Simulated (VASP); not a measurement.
A run of VASP 6.6.1 is set up as follows.

File INCAR:

```
PREC     = Accurate       # precision mode
ENCUT    = 600            # plane-wave cutoff, eV
EDIFF    = 1E-8           # SCF threshold, eV
ISMEAR   = -1             # smearing method
SIGMA    = 0.05           # smearing width, eV
LREAL    = False          # projectors in reciprocal space
LASPH    = True           # aspherical terms in the spheres
NELM     = 150            # most SCF steps
ALGO     = Normal         # electronic algorithm
ISIF     = 3              # what is computed and relaxed
LWAVE    = False          # write WAVECAR
LCHARG   = False          # write CHGCAR
ISPIN    = 2              # spin polarisation
MAGMOM   = 2 0            # initial moments
LORBIT   = 11             # projections on sites
LMAXMIX  = 4              # l up to which the mixer works
IBRION   = 6              # ionic algorithm
NFREE    = 2            
POTIM    = 0.015          # step
NSW      = 1              # ionic steps
```

The input KPOINTS:

```
regular mesh
0
Gamma
  8 8 8
```

POSCAR

```
CoO
1.0
    0.0000000000      2.1315000000      2.1315000000
    2.1315000000      0.0000000000      2.1315000000
    2.1315000000      2.1315000000      0.0000000000
Co O
1 1
Direct
    0.0000000000      0.0000000000      0.0000000000
    0.5000000000      0.5000000000      0.5000000000
```

Potentials or basis: VASP PAW LDA potentials, release 64 (Co, O).

The run is started by

```bash
$ cat potpaw_LDA.64/Co/POTCAR potpaw_LDA.64/O/POTCAR > POTCAR
$ mpirun -np 1 vasp_std > vasp.out
```

(1) Estimate the elastic constants C11, C12, C44.

(2) What does it give for the Voigt bulk modulus?

(3) What does it give for the most unstable mode?

(4) Estimate the site moments.

## Answers

(1) 112, 134, -5 GPa.

(2) 127 GPa.

(3) 146i cm⁻¹.

(4) Co +2.43; O +0.30 μB.

On the elastic constants: the cell is under a tension of 20.4 GPa (a pressure of −20.4 GPa), the mean of the first three numbers on the first "in kB" line of OUTCAR. VASP's IBRION = 6 tables leave the pressure out of the nine constants of the upper-left block (C11, C12, …, C33). This is a convention, and it matters only for a stressed cell: the moduli and the test of stability need the slopes of stress against strain, which include it. So 20.4 GPa was taken from those nine, and the others, such as C44, are unchanged. That makes C11 112 GPa in place of 132, and the Voigt bulk modulus 127 GPa in place of 147.

Caveat: the cell is under stress, which shifts elastic constants; some modes are imaginary; the elastic tensor has a negative eigenvalue, so either the cell is unstable as it stands or the mesh is too thin; a cell with one magnetic atom can't hold antiferromagnetic order, which such compounds often take.

The LDA elastic-constant run behind this (2 atoms in its input) took 9.4 min on one MPI rank of Intel Xeon Platinum 8259CL (Skylake/Cascade Lake). The host was shared with other jobs.
